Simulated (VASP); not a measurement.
Wanted: the native input for a VASP 6.6.1 run.

```
Task                   : relaxation of cell and atoms
Functional             : PBE
Potentials or basis    : VASP PAW PBE potentials, release 64 (Rb_sv, V_sv, Se)
Cutoff                 : 600 eV
k mesh                 : 8 × 8 × 6
Occupations            : gaussian, width 0.1 eV
Spin                   : no spin polarisation
Dipole correction      : no
Further INCAR settings : ALGO = Normal; EDIFF = 1e-06; IBRION = 2; EDIFFG = -0.01; NSW = 100; ISIF = 3
```

The structure of RbVSe3 lies in POSCAR:

```
RbVSe3
1.0
    4.7791929561      0.0000000000      0.0000000000
    0.0000000000      4.7791929561      0.0000000000
    0.0000000000      0.0000000000      6.1117360134
Rb V Se
1 1 3
Direct
    0.0000000000      0.0000000000      0.9937188834
    0.5000000000      0.5000000000      0.5806766414
    0.5000000000      0.5000000000      0.9425341880
    0.0000000000      0.5000000000      0.4715351436
    0.5000000000      0.0000000000      0.4715351436
```

The input as run:

INCAR

```
SYSTEM = RbVSe3
ALGO = Normal ; EDIFF = 1E-6
EDIFFG = -0.01 ; ENCUT = 600
GGA = PE ; IBRION = 2
ISIF = 3 ; ISMEAR = 0
LASPH = .TRUE. ; LCHARG = .FALSE.
LREAL = .FALSE. ; LWAVE = .FALSE.
NELM = 80 ; NSW = 100
PREC = Accurate ; SIGMA = 0.1
```

KPOINTS

```
k-points
0
G
  8 8 6
  0 0 0
```

Potentials or basis: VASP PAW PBE potentials, release 64 (Rb_sv, V_sv, Se).

Run with:

```bash
$ cat potpaw_PBE.64/Rb_sv/POTCAR potpaw_PBE.64/V_sv/POTCAR potpaw_PBE.64/Se/POTCAR > POTCAR
$ mpirun -np 1 vasp_std > vasp.out
```

It gave:

```yaml
Relaxed_volume: 29.00 Å³/atom
Relaxed_cell: a = 4.732 Å, b = 4.732 Å, c = 6.475 Å, α = 90.00°, β = 90.00°, γ = 90.00°
Space_group_after_relaxing_to_0.1_Å: P4mm (No. 99)
Energy_gained_by_relaxing: 1.5 meV/atom
Ionic_steps: 63
Pressure_after_relaxing: 0.0 GPa
Largest_force_after_relaxing: 0.007 eV/Å
Band_gap_on_the_k_mesh: zero (bands 20 and 21 overlap by 0.66 eV)
```

Caveat: the run has no spin polarisation.

It took 88 min on 1 thread of Intel(R) Xeon(R) Platinum 8559C (Emerald Rapids) (shared host), peak memory 0.48 GiB.
